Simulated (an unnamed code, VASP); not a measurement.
## Two plane-wave programs on HfGa2Te3

INCAR

```
  ALGO = Normal
  EDIFF = 1E-6
  EDIFFG = -0.04
  ENCUT = 600
  GGA = PE
  IBRION = 2
  ISIF = 3
  ISMEAR = 0
  LASPH = True
  LCHARG = False
  LREAL = False
  LWAVE = False
  NELM = 80
  NSW = 90
  PREC = Accurate
  SIGMA = 0.1
```

The input KPOINTS:

```
k-points
0
Gamma
  4 4 4
```

Contents of POSCAR:

```
HfGa2Te3
1.0
   -2.8877374200      2.8877374200      5.4186065100
    2.8877374200     -2.8877374200      5.4186065100
    2.8877374200      2.8877374200     -5.4186065100
Hf Ga Te
1 2 3
Direct
    0.5000000000      0.5000000000      0.0000000000
    0.7500000000      0.2500000000      0.5000000000
    0.2500000000      0.7500000000      0.5000000000
    0.5000000000      0.0000000000      0.5000000000
    0.0000000000      0.5000000000      0.5000000000
    0.0000000000      0.0000000000      0.0000000000
```

Input for the unnamed code:

```yaml
crystal:
  lattice:
    - [-2.88773742, 2.88773742, 5.41860651]
    - [2.88773742, -2.88773742, 5.41860651]
    - [2.88773742, 2.88773742, -5.41860651]
  atoms:
    - { symbol: Hf, position: [0.5, 0.5, 0.0] }
    - { symbol: Ga, position: [0.75, 0.25, 0.5] }
    - { symbol: Ga, position: [0.25, 0.75, 0.5] }
    - { symbol: Te, position: [0.5, 0.0, 0.5] }
    - { symbol: Te, position: [0.0, 0.5, 0.5] }
    - { symbol: Te, position: [0.0, 0.0, 0.0] }
basis:
  ecutwfc: 420
kpoints:
  mp_grid: { grid: [4, 4, 4] }
hamiltonian:
  xc: pbe
scf:
  occupations: { method: gaussian, width: 0.1 }
  lower_state_search: "off"
output:
  forces: true
  stress: true
  eigenvalues: true
relax:
  adjacent_minimum: "off"
  f_tol: 0.04
  max_steps: 70
  cell: { stress_tol: 0.4 }
```

Alike in both runs: task relaxation of cell and atoms; functional PBE; k mesh 4 × 4 × 4; occupations gaussian, width 0.1 eV; no spin polarisation.

```csv
,VASP,unnamed code
version,VASP 6.6.1,unnamed code
potentials or method,"VASP PAW PBE potentials, release 64 (Hf_pv, Ga_d, Te)","scalar-relativistic, plane waves, PAW"
plane-wave cutoff (eV),600,420
valence electrons in the cell,54,100
```

|  | VASP | unnamed code | unnamed code less VASP |
| --- | --- | --- | --- |
| gap on the k mesh at the Fermi level, each at its own relaxed structure (eV) | none | none | - |
| relaxed volume (Å³/atom) | 35.43 | 35.09 | -0.340 |
| relaxed length of the cell vector where the two differ most in proportion (Å) | 7.477 | 7.439 | -0.0372 |

A gap of «none» marks a metal or a gap that the smearing closes. VASP's potentials hold 54 valence electrons a cell and the unnamed code's 100, so a difference there can come from the potentials and not from the codes.

The k mesh is coarse, so the values compare programs but aren't converged. Neither program's run includes spin-orbit coupling. Noted on VASP's run: the volume moved by over 15 %.

How long it took:

|  | unnamed code | VASP |
| --- | --- | --- |
| wall time | 104 s | not given |
| run on | 1 thread | 1 core |
| processor | Intel Xeon at 2.5 GHz (Skylake/Cascade Lake) | Intel Xeon 6975P-C (Granite Rapids) |
| launch command | `dft run input.yaml --threads 1 --pin off --max-ram 2560MiB --backend cpu --events-out ev --progress --plain --runs-dir out` | `mpirun -np 1 vasp_std > vasp.out` |

Each time is that of a single run on a shared host, so it is rough. The unnamed code's time covers its whole relaxation, of 5 steps. The unnamed code was a development build.
